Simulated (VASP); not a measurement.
# Hf3H (P-6m2) in VASP: a series of runs, part 3 of 3

VASP 6.6.1. The steps go on from the part before.

## (4) Single point, PBE

This run uses another cell than the first one, of 17.31 Å³/atom, 1.002 times its volume.

INCAR reads:

```
PREC = Accurate
ENCUT = 520
EDIFF = 1E-6
ISMEAR = 0
SIGMA = 0.1
LREAL = F
LASPH = T
NELM = 100
ALGO = Normal
ISIF = 2
LWAVE = F
LCHARG = F
GGA = PE
NBANDS = 24
```

KPOINTS reads:

```
Automatic mesh
0
Gamma
  12 12 6
```

POSCAR reads:

```
Hf3H
1.0
    3.1784972639      0.0000000000      0.0000000000
   -1.5892486320      2.7526593764      0.0000000000
    0.0000000000      0.0000000000      7.9126266856
Hf H
3 1
Direct
    0.6666666667      0.3333333333      0.5000000000
    0.3333333333      0.6666666667      0.1839014966
    0.3333333333      0.6666666667      0.8160985034
    0.6666666667      0.3333333333      0.0000000000
```

Potentials or basis: VASP PAW PBE potentials, release 64 (Hf_pv, H).

Launch:

```sh
$ cat potpaw_PBE.64/Hf_pv/POTCAR potpaw_PBE.64/H/POTCAR > POTCAR
$ mpirun -np 1 vasp_std > vasp.out
```

OUTCAR:

```text
PREC = Accurate
   ENCUT = 520
   EDIFF = 1E-6
   ISMEAR = 0
   LREAL = F
   LASPH = T
   NELM = 100
   ISIF = 2
   GGA = PE

 ion  position               nearest neighbor table
   1  0.667  0.333  0.500-   2 3.10   3 3.10   2 3.10   3 3.10   2 3.10   3 3.10
   2  0.333  0.667  0.184-   4 2.34   4 2.34   4 2.34   3 2.91   1 3.10   1 3.10   1 3.10
   3  0.333  0.667  0.816-   4 2.34   4 2.34   4 2.34   2 2.91   1 3.10   1 3.10   1 3.10
   4  0.667  0.333  0.000-   2 2.34   3 2.34   2 2.34   3 2.34   2 2.34   3 2.34

  LATTYP: Found a hexagonal cell.
 ALAT       =     3.1784972639
 C/A-ratio  =     2.4894237838

  Lattice vectors:

 A1 = (   3.1784972639,   0.0000000000,   0.0000000000)
 A2 = (  -1.5892486320,   2.7526593764,   0.0000000000)
 A3 = (   0.0000000000,   0.0000000000,   7.9126266856)

Analysis of symmetry for initial positions (statically):
=====================================================================
 Subroutine PRICEL returns:
 Original cell was already a primitive cell.

 Routine SETGRP: Setting up the symmetry group for a
 hexagonal supercell.
[... 169 lines left out ...]

  energy without entropy =      -33.16988432  energy(sigma->0) =      -33.17858667

 E-fermi :   4.9595     XC(G=0): -11.3047

 val. band max:        4.9533092832   @ k =   0.3333   0.0833   0.3333
 cond. band min:       4.9612512577   @ k =   0.5000   0.0000   0.3333
 fundamental gap:      0.0079419745
 Fermi energy:         4.9595413126

 k-point     1 :       0.0000    0.0000    0.0000
  band No.  band energies     occupation
      1     -26.0271      2.00000
      2     -25.8870      2.00000
      3     -25.4032      2.00000
      4     -25.4032      2.00000
      5     -25.3416      2.00000
      6     -25.3416      2.00000
[... 637 lines left out ...]
     23       9.4662      0.00000
     24       9.5064      0.00000

 [... further k-points ...]

------------------------ aborting loop because EDIFF is reached ----------------------------------------

  FORCE on cell =-STRESS in cart. coord.  units (eV):
  Direction    XX          YY          ZZ          XY          YZ          ZX
  --------------------------------------------------------------------------------------
  -------------------------------------------------------------------------------------
  Total       -0.2025610     -0.2025610     -0.2564894      0.0000000      0.0000000      0.0000000
  in kB       -4.6878256     -4.6878256     -5.9358793      0.0000000      0.0000000      0.0000000
  external PRESSURE =      -5.1038435 kB  Pullay stress =       0.0000000 kB

 VOLUME and BASIS-vectors are now :
 -----------------------------------------------------------------------------
  energy-cutoff  :      520.00
  volume of cell :       69.23
      direct lattice vectors                 reciprocal lattice vectors
     3.178497264  0.000000000  0.000000000     0.314614082  0.181642525  0.000000000
    -1.589248632  2.752659376  0.000000000     0.000000000  0.363285050  0.000000000
     0.000000000  0.000000000  7.912626686     0.000000000  0.000000000  0.126380283

 POSITION                                       TOTAL-FORCE (eV/Angst)
 -----------------------------------------------------------------------------------
      1.58925      0.91755      3.95631        -0.000000      0.000000      0.000000
     -0.00000      1.83511      1.45514         0.000000      0.000000      0.002649
     -0.00000      1.83511      6.45748         0.000000     -0.000000     -0.002649
      1.58925      0.91755      0.00000        -0.000000      0.000000      0.000000
 -----------------------------------------------------------------------------------
    total drift:                                0.000000     -0.000000     -0.000000

  FREE ENERGIE OF THE ION-ELECTRON SYSTEM (eV)
  ---------------------------------------------------
  free  energy   TOTEN  =       -33.1872890219 eV

  energy  without entropy=      -33.1698843244  energy(sigma->0) =      -33.17858667
```

OSZICAR:

```text
N       E                     dE             d eps       ncg     rms          rms(c)
DAV:   1     0.101220600685E+03    0.10122E+03   -0.16620E+04  3664   0.121E+03
DAV:   2    -0.293939794956E+02   -0.13061E+03   -0.12293E+03  4336   0.296E+02
DAV:   3    -0.345150935104E+02   -0.51211E+01   -0.49269E+01  4960   0.382E+01
DAV:   4    -0.345923077233E+02   -0.77214E-01   -0.77139E-01  4320   0.515E+00
DAV:   5    -0.345936701271E+02   -0.13624E-02   -0.13622E-02  5016   0.555E-01    0.760E+01
DAV:   6    -0.335534666428E+02    0.10402E+01   -0.18781E+00  4856   0.832E+00    0.433E+01
DAV:   7    -0.342629175596E+02   -0.70945E+00   -0.45037E+00  4736   0.113E+01    0.144E+01
DAV:   8    -0.332228555855E+02    0.10401E+01   -0.43662E+00  4928   0.766E+00    0.417E+00
DAV:   9    -0.331896696080E+02    0.33186E-01   -0.24375E-01  4568   0.267E+00    0.115E+00
DAV:  10    -0.331875376414E+02    0.21320E-02   -0.30864E-02  4344   0.932E-01    0.754E-01
DAV:  11    -0.331873850868E+02    0.15255E-03   -0.14346E-03  4712   0.212E-01    0.321E-01
DAV:  12    -0.331872911889E+02    0.93898E-04   -0.39367E-04  5224   0.155E-01    0.121E-01
DAV:  13    -0.331872914814E+02   -0.29254E-06   -0.10004E-04  4528   0.652E-02    0.644E-02
DAV:  14    -0.331872901836E+02    0.12978E-05   -0.64088E-06  4672   0.157E-02    0.357E-02
DAV:  15    -0.331872890940E+02    0.10896E-05   -0.10633E-06  2936   0.597E-03    0.142E-02
DAV:  16    -0.331872890219E+02    0.72132E-07   -0.25468E-07  2544   0.386E-03
   1 F= -.33187289E+02 E0= -.33178587E+02  d E =-.174047E-01
```

It took 59 s on 1 thread of Intel Xeon 6975P-C (Granite Rapids), shared host; peak memory 0.23 GiB.

Results:

* Free energy: -33.1873 eV
* Pressure: -0.5 GPa

Forces in eV/Å, atoms in the order of the input:
```
Hf   0.000  0.000  0.000
Hf   0.000  0.000  0.003
Hf   0.000  0.000 -0.003
H    0.000  0.000  0.000
```

Levels at points of the mesh, in eV from the Fermi level:
```
           k point  band 12  band 13  band 14  band 15  band 16  band 17  band 18  band 19
(0.00, 0.00, 0.00)    -4.72    -2.24     0.57     0.76     0.94     0.94     1.39     1.39
(0.50, 0.00, 0.00)    -2.77    -2.59    -1.24    -1.22     0.68     0.88     1.44     1.60
(0.00, 0.00, 0.50)    -3.74    -2.04    -0.35     0.95     0.95     1.20     1.21     1.21
(0.50, 0.00, 0.50)    -3.14    -2.44    -1.88    -0.89    -0.27     0.82     1.53     1.96
```

Caveat: spin-orbit coupling is left out, which moves the levels of the heavy elements.

## (5) Single point, PBE

INCAR reads:

```
SYSTEM = Hf3H
PREC     = Accurate       ! precision mode
ENCUT    = 500            ! plane-wave cutoff, eV
EDIFF    = 1E-6           ! SCF threshold, eV
ISMEAR   = 0              ! smearing method
SIGMA    = 0.1            ! smearing width, eV
LREAL    = .False.        ! projectors in reciprocal space
LASPH    = .True.         ! aspherical terms in the spheres
NELM     = 120            ! most SCF steps
ALGO     = Normal         ! electronic algorithm
ISIF     = 2              ! what is computed and relaxed
LWAVE    = .False.        ! write WAVECAR
LCHARG   = .False.        ! write CHGCAR
GGA      = PE             ! functional
NBANDS   = 24             ! bands
GGA_COMPAT= .False.
```

KPOINTS reads:

```
regular mesh
0
Gamma
  6 6 2
  0 0 0
```

POSCAR reads:

```
Hf3H
1.0
    3.1739135360      0.0000000000      0.0000000000
   -1.5869567680      2.7486897516      0.0000000000
    0.0000000000      0.0000000000      7.9171650667
Hf H
3 1
Direct
    0.6666666667      0.3333333333      0.5000000000
    0.3333333333      0.6666666667      0.1843759519
    0.3333333333      0.6666666667      0.8156240481
    0.6666666667      0.3333333333      0.0000000000
```

Launch:

```sh
$ cat potpaw_PBE.64/Hf_pv/POTCAR potpaw_PBE.64/H/POTCAR > POTCAR
$ mpirun -np 1 vasp_std > vasp.out
```

Run time: 58 s. Hardware: 1 thread of AMD EPYC 7R13, shared host; peak memory 0.15 GiB.

Results (log left out):

```
Free energy   : -33.2184 eV
Pressure      : -0.4 GPa
Largest force : 0.133 eV/Å
```

Forces in eV/Å, atoms in the order of the input:
```
Hf   0.000  0.000  0.000
Hf   0.000  0.000 -0.133
Hf   0.000  0.000  0.133
H    0.000  0.000  0.000
```

Stress tensor (GPa, compression positive):
```
-0.14  0.00  0.00
 0.00 -0.14  0.00
 0.00  0.00 -0.96
```

Levels at points of the mesh, in eV from the Fermi level:
| k point | band 12 | band 13 | band 14 | band 15 | band 16 | band 17 | band 18 | band 19 | band 20 | band 21 |
| --- | --- | --- | --- | --- | --- | --- | --- | --- | --- | --- |
| (0.00, 0.00, 0.00) | -4.72 | -2.24 | 0.60 | 0.77 | 0.98 | 0.98 | 1.40 | 1.40 | 1.51 | 1.51 |
| (0.50, 0.00, 0.00) | -2.77 | -2.57 | -1.22 | -1.21 | 0.71 | 0.88 | 1.48 | 1.62 | 1.71 | 3.48 |
| (0.00, 0.00, 0.50) | -3.73 | -2.03 | -0.32 | 0.98 | 0.98 | 1.21 | 1.24 | 1.24 | 1.91 | 1.91 |
| (0.50, 0.00, 0.50) | -3.13 | -2.44 | -1.86 | -0.88 | -0.24 | 0.86 | 1.56 | 1.99 | 3.34 | 3.69 |

Caveat: the k points lie up to 0.40 Å⁻¹ apart; spin-orbit coupling is left out, which moves the levels of the heavy elements.

## (6) Single point, PBE

INCAR reads:

```
PREC = Accurate ; ENCUT = 500
EDIFF = 1E-6 ; ISMEAR = 0
SIGMA = 0.2 ; LREAL = F
LASPH = T ; NELM = 120
ALGO = Normal ; ISIF = 2
LWAVE = F ; LCHARG = F
GGA = PE ; NBANDS = 24
GGA_COMPAT = F
```

KPOINTS reads:

```
Automatic mesh
0
Gamma
  8 8 3
```

POSCAR reads:

```
Hf3H
1.0
    3.1773232109      0.0000000000      0.0000000000
   -1.5886616054      2.7516426167      0.0000000000
    0.0000000000      0.0000000000      7.9129720108
Hf H
3 1
Direct
    0.0000000000      0.0000000000      0.6838803537
    0.0000000000      0.0000000000      0.3161196463
    0.3333333333      0.6666666667      0.0000000000
    0.3333333333      0.6666666667      0.5000000000
```

Potentials or basis: VASP PAW PBE potentials, release 64 (Hf_pv, H).

Launch:

```sh
$ cat potpaw_PBE.64/Hf_pv/POTCAR potpaw_PBE.64/H/POTCAR > POTCAR
$ mpirun -np 1 vasp_std > vasp.out
```

Wall time 79 s (1 thread of AMD EPYC 7R13, shared host); peak memory 0.16 GiB.

Results (log left out):

```
Free energy   : -33.2060 eV
Pressure      : -0.3 GPa
Largest force : 0.013 eV/Å
```

Forces in eV/Å, atoms in the order of the input:
```
Hf   0.000  0.000  0.013
Hf   0.000  0.000 -0.013
Hf   0.000  0.000  0.000
H    0.000  0.000  0.000
```

Levels at points of the mesh, in eV from the Fermi level:
```
           k point  band 12  band 13  band 14  band 15  band 16  band 17  band 18  band 19
(0.00, 0.00, 0.00)    -4.73    -2.25     0.57     0.76     0.95     0.95     1.39     1.39
(0.50, 0.00, 0.00)    -2.78    -2.59    -1.24    -1.22     0.68     0.88     1.44     1.61
```

Caveat: spin-orbit coupling is left out, which moves the levels of the heavy elements.

## (7) Summary

```csv
task,cell,k mesh,cutoff (eV),smearing,gap on the mesh (eV),pressure (GPa),largest force (eV/Å)
single point,"a = 3.174, b = 3.174, c = 7.917 Å, angles 90.0, 90.0, 120.0°, 4 atoms",8 × 8 × 2,520,gaussian 0.2 eV,none,-0.2,0.01
relaxation of cell and atoms,"relaxed from a = 2.822, b = 2.822, c = 9.369 Å, angles 90.0, 90.0, 120.0°, 4 atoms",8 × 8 × 2,600,gaussian 0.2 eV,none,0.2,0.03
single point,"a = 3.178, b = 3.178, c = 7.913 Å, angles 90.0, 90.0, 120.0°, 4 atoms",12 × 12 × 6,520,gaussian 0.1 eV,none,-0.5,-
single point,"a = 3.174, b = 3.174, c = 7.917 Å, angles 90.0, 90.0, 120.0°, 4 atoms",6 × 6 × 2,500,gaussian 0.1 eV,none,-0.4,0.13
single point,"a = 3.177, b = 3.177, c = 7.913 Å, angles 90.0, 90.0, 120.0°, 4 atoms",8 × 8 × 3,500,gaussian 0.2 eV,none,-0.3,0.01
```

Alike in all rows: level PBE; potentials or basis VASP PAW PBE potentials, release 64 (Hf_pv, H); no spin polarisation.

Caveats: some runs use coarse meshes; spin-orbit coupling is left out, which moves the levels of the heavy elements; the relaxation stopped at a loose force limit of 0.08 eV/Å, so its end isn't a converged minimum (some runs).

Total energies depend on the potentials used, so only differences within one code and one set of settings carry meaning.
